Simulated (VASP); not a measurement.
Input of a VASP 6.6.1 run:

The input INCAR:

```
PREC = Accurate ; ENCUT = 520
EDIFF = 1E-6 ; ISMEAR = -1
SIGMA = 0.1 ; LREAL = F
LASPH = T ; NELM = 80
ALGO = Normal ; ISIF = 2
LWAVE = F ; LCHARG = F
GGA = PS ; NBANDS = 16
```

Contents of KPOINTS:

```
Automatic mesh
0
Gamma
  12 12 12
```

Contents of POSCAR:

```
InSb
1.0
    0.0000000000      2.8920853889      2.8920853889
    2.8920853889      0.0000000000      2.8920853889
    2.8920853889      2.8920853889      0.0000000000
In Sb
1 1
Direct
    0.0000000000      0.0000000000      0.0000000000
    0.5000000000      0.5000000000      0.5000000000
```

Potentials or basis: VASP PAW PBE potentials, release 64 (In_d, Sb).

Launch:

```console
$ cat potpaw_PBE.64/In_d/POTCAR potpaw_PBE.64/Sb/POTCAR > POTCAR
$ mpirun -np 1 vasp_std > vasp.out
```

Question: Predict the pressure.

Answer: 10.0 GPa.

Question: Estimate the band gap on the k mesh.

Answer: Zero (bands 9 and 10 overlap by 3.46 eV).

Caveat: the cell stands under pressure; the PAW data sets were made with another functional, which shifts forces and pressure a little; spin-orbit coupling is left out, which moves the levels of the heavy elements.

The PBEsol single point behind this (2 atoms in its input) took 70 s of wall time on one MPI rank of Intel Xeon Platinum 8375C (Ice Lake). The host was shared with other jobs.
